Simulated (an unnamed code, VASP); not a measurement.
# NaI: VASP beside the unnamed code

```xyz
2
Lattice="-2.2490 3.1429 2.3565 2.2490 -3.1429 2.3565 2.2490 3.1429 -2.3565" Properties=species:S:1:pos:R:3 pbc="T T T"
Na    0.0000    0.0000    0.3520
I     2.2490    0.0000    2.0044
```

Alike in both runs: task single point; functional PBE; k mesh 6 × 6 × 6; occupations gaussian, width 0.1 eV; no spin polarisation.

```csv
,VASP,unnamed code
version,VASP 6.6.1,unnamed code
potentials or method,"VASP PAW PBE potentials, release 64 (Na_pv, I)","scalar-relativistic, plane waves, PAW"
plane-wave cutoff (eV),520,420
valence electrons in the cell,14,26
```

VASP gave:

| Item | Value |
| --- | --- |
| gap on the k mesh at the Fermi level (eV) | 3.80 |
| least direct gap on the mesh (eV) | 3.80 |
| pressure (GPa) | 3.4 |
| traceless stress, the component that is largest in VASP (GPa) | 2.98 |
| rms of the force components (eV/Å) | 0.500 |

Q: Estimate the unnamed code's values.

A: gap on the k mesh at the Fermi level (eV): 3.80; least direct gap on the mesh (eV): 3.80; pressure (GPa): 3.4; traceless stress, the component that is largest in VASP (GPa): 2.96; rms of the force components (eV/Å): 0.496.

Atom by atom the forces differ by 0.004 eV/Å (rms over components). VASP's potentials hold 14 valence electrons a cell and the unnamed code's 26, so a difference there can come from the potentials and not from the codes.

Neither program's run includes spin-orbit coupling.

How long it took:

- unnamed code: 4.4 s of wall time on 1 thread of an Intel Xeon at 2.7 GHz, started by `dft run input.yaml --threads 1 --pin off --max-ram 2560MiB --backend cpu --events-out ev --progress --plain --runs-dir out`.

Each run was timed once on a shared host, so it is rough. A run may also have computed things that aren't shown. The unnamed code was a development build.
